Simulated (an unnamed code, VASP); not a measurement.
**RbBr in VASP and in the unnamed code**

File INCAR:

```
PREC     = Accurate       # precision mode
ENCUT    = 520            # plane-wave cutoff, eV
EDIFF    = 1E-6           # SCF threshold, eV
ISMEAR   = 0              # smearing method
SIGMA    = 0.01           # smearing width, eV
LREAL    = False          # projectors in reciprocal space
LASPH    = True           # aspherical terms in the spheres
NELM     = 150            # most SCF steps
ALGO     = Normal         # electronic algorithm
ISIF     = 2              # what is computed and relaxed
LWAVE    = False          # write WAVECAR
LCHARG   = False          # write CHGCAR
MAGMOM   = 0 0 0 0 0 0    # initial moments
LORBIT   = 11             # projections on sites
LSORBIT  = True           # spin-orbit coupling
GGA_COMPAT= False        
LORBMOM  = True         
GGA      = PE             # functional
NBANDS   = 28             # bands
```

KPOINTS

```
Automatic mesh
0
Gamma
  6 6 6
```

The input POSCAR:

```
RbBr
1.0
    0.0000000000      3.4610545825      3.4610545825
    3.4610545825      0.0000000000      3.4610545825
    3.4610545825      3.4610545825      0.0000000000
Rb Br
1 1
Direct
    0.0000000000      0.0000000000      0.0000000000
    0.5000000000      0.5000000000      0.5000000000
```

Input for the unnamed code:

```yaml
crystal:
  lattice:
    - [0.0, 3.4610545825, 3.4610545825]
    - [3.4610545825, 0.0, 3.4610545825]
    - [3.4610545825, 3.4610545825, 0.0]
  atoms:
    - { symbol: Rb, position: [0.0, 0.0, 0.0] }
    - { symbol: Br, position: [0.5, 0.5, 0.5] }
kpoints:
  mp_grid: { grid: [6, 6, 6] }
  band_path:
    path:
      - [0.0, 0.0, 0.0]
      - [0.5, 0.0, 0.5]
      - [0.625, 0.25, 0.625]
      - [0.375, 0.375, 0.75]
      - [0.5, 0.5, 0.5]
      - [0.5, 0.25, 0.75]
    npoints: 1
hamiltonian:
  xc: pbe
scf:
  occupations: { method: fixed }
  n_extra_bands: 8
magnetization:
  noncollinear: true
  spin_orbit: true
output:
  forces: true
  stress: true
  eigenvalues: true
```

Alike in both runs: task single point; functional PBE; k mesh 6 × 6 × 6; non-collinear spin, spin-orbit coupling.

```csv
,VASP,unnamed code
version,VASP 6.6.1,unnamed code
potentials or method,"VASP PAW PBE potentials, release 64 (Rb_sv, Br)","plane waves, PAW"
plane-wave cutoff (eV),520,420
occupations,"gaussian, width 0.01 eV",fixed
valence electrons in the cell,16,16
```

```tsv
	VASP	unnamed code	unnamed code less VASP
pressure (GPa)	0.6	0.5	-0.02
```

How long it took:

|  | VASP | unnamed code |
| --- | --- | --- |
| wall time | not given | 16 s |
| run on | 1 core | 2 threads |
| processor | virtual AMD Turin | AMD EPYC 7R13 (Zen 3) |
| GPUs | none | 1 NVIDIA H100 GPU |
| launch command | `mpirun -np 1 vasp_ncl > vasp.out` | not recorded |

Each time is that of a single run on a host shared with other jobs, which can slow it. A run may also have computed things that aren't shown. The unnamed code was a development build.
